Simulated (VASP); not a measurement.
MnS:

```
CELL_PARAMETERS angstrom
-2.60450 -5.20900 -2.60450
-2.60450 0.00000 -2.60450
2.60450 0.00000 -2.60450
ATOMIC_POSITIONS crystal
S 0.00000 0.50000 0.50000
S 0.50000 0.50000 0.00000
Mn 0.00000 0.00000 0.00000
Mn 0.50000 0.00000 0.50000
```

Base run:

```yaml
Program: VASP 6.6.1
Functional: PBE
Potentials_or_basis: VASP PAW PBE potentials, release 64 (S, Mn_pv)
Cutoff: 520 eV
k_mesh: 4 × 7 × 6
Occupations: fermi-dirac, width 0.03 eV
Spin: collinear spin, ferromagnetic start
Starting_moments: "[0.0, 0.0, 4.5, 4.5] μB"
Hubbard_terms: Mn d U = 3.9 eV
```

Its results: band gap on the k mesh 0.53 eV; pressure 4.2 GPa; net moment 10.00 μB per cell; site moments S +0.09; Mn +4.59 μB.

The run is repeated on the same cell with these changes: spin from collinear spin, ferromagnetic start to collinear spin; moments at the start from [0.0, 0.0, 4.5, 4.5] to [0.0, 0.0, 4.5, 0.0]. What comes out?

Band gap on the k mesh 0.19 eV; pressure -2.1 GPa; net moment 4.00 μB per cell; site moments S +0.07, +0.06; Mn +4.58, -0.97 μB.

Caveats: the cell stands under pressure (at least some runs); the run started ferromagnetic, and an antiferromagnetic order may lie lower in energy (at least some runs).

A k mesh can miss the band edges.

Run times: of two timed runs behind this (PBE+U single point; inputs of 4 atoms), the shorter took 2.8 min of wall time and the longer 13 min, on one MPI rank of AMD EPYC 9R45 (Zen 5). Launch command: `mpirun -np 1 vasp_std > vasp.out`. The hosts were shared, so the times are rough.
